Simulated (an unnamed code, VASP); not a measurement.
Two plane-wave programs on Sc3BN4

The input POSCAR:

```
Sc3BN4
1.0
    3.4541614733      0.0000000000      0.0000000000
   -1.7270807366      2.9913915847      0.0000000000
    0.0000000000      0.0000000000     10.2887572017
B Sc N
1 3 4
Direct
    0.3333333333      0.6666666667      0.0222224799
    0.3333333333      0.6666666667      0.4894999743
    0.6666666667      0.3333333333      0.2137455455
    0.6666666667      0.3333333333      0.7660777369
    0.3333333333      0.6666666667      0.1628560513
    0.3333333333      0.6666666667      0.6969516161
    0.6666666667      0.3333333333      0.4225837941
    0.6666666667      0.3333333333      0.9760628019
```

Contents of INCAR.step1:

```
PREC = Accurate ; ENCUT = 520
ISMEAR = 0 ; SIGMA = 0.01
LREAL = F ; LASPH = T
NELM = 100 ; NBANDS = 38
GGA = PE ; ALGO = Normal
EDIFF = 1E-4 ; LWAVE = T
LCHARG = F
```

Contents of INCAR.step2:

```
PREC = Accurate ; ENCUT = 520
EDIFF = 1E-6 ; ISMEAR = 0
SIGMA = 0.01 ; LREAL = F
LASPH = T ; NELM = 100
ALGO = Normal ; ISIF = 2
LWAVE = F ; LCHARG = F
METAGGA = R2SCAN ; LMIXTAU = T
NBANDS = 38 ; ISTART = 1
```

Contents of KPOINTS:

```
Automatic mesh
0
Gamma
  9 9 2
```

Input for the unnamed code:

```yaml
crystal:
  lattice:
    - [3.4541614733, 0.0, 0.0]
    - [-1.7270807366, 2.9913915847, 0.0]
    - [0.0, 0.0, 10.2887572017]
  atoms:
    - { symbol: B, position: [0.3333333333, 0.6666666667, 0.0222224799] }
    - { symbol: Sc, position: [0.3333333333, 0.6666666667, 0.4894999743] }
    - { symbol: Sc, position: [0.6666666667, 0.3333333333, 0.2137455455] }
    - { symbol: Sc, position: [0.6666666667, 0.3333333333, 0.7660777369] }
    - { symbol: "N", position: [0.3333333333, 0.6666666667, 0.1628560513] }
    - { symbol: "N", position: [0.3333333333, 0.6666666667, 0.6969516161] }
    - { symbol: "N", position: [0.6666666667, 0.3333333333, 0.4225837941] }
    - { symbol: "N", position: [0.6666666667, 0.3333333333, 0.9760628019] }
kpoints:
  mp_grid: { grid: [9, 9, 2] }
hamiltonian:
  xc: r2scan
scf:
  occupations: { method: fixed }
  n_extra_bands: 6
output:
  forces: true
  stress: true
  eigenvalues: true
```

Alike in both runs: task single point; functional r2SCAN; k mesh 9 × 9 × 2; no spin polarisation.

|  | VASP | unnamed code |
| --- | --- | --- |
| version | VASP 6.6.1 | unnamed code |
| potentials or method | VASP PAW PBE potentials, release 64 (B, Sc_sv, N) | plane waves, PAW |
| plane-wave cutoff (eV) | 520 | 500 |
| occupations | gaussian, width 0.01 eV | fixed |
| valence electrons in the cell | 56 | 56 |

The unnamed code gave:

```
gap on the k mesh at the Fermi level (eV)                     : 1.79
pressure (GPa)                                                : -8.7
traceless stress, the component that is largest in VASP (GPa) : -1.08
rms of the force components (eV/Å)                            : 0.212
```

Question: Which values does VASP return?

Answer: gap on the k mesh at the Fermi level (eV): 1.79; pressure (GPa): -7.7; traceless stress, the component that is largest in VASP (GPa): -1.11; rms of the force components (eV/Å): 0.209.

VASP's potentials were made for PBE, not for r2SCAN. Atom by atom the forces differ by 0.017 eV/Å (rms over components).

How long it took:

- unnamed code: 20 s of wall time on 2 threads of an Arm Neoverse N1, started by `dft run input.yaml --threads 2 --pin off --max-ram 3686MiB --backend cpu --events-out ev --progress --plain --runs-dir out`.

Each time is that of a single run on a shared host, so it is rough. A run may also have computed things that aren't shown. The unnamed code was a development build. These times show the scale of the cost.
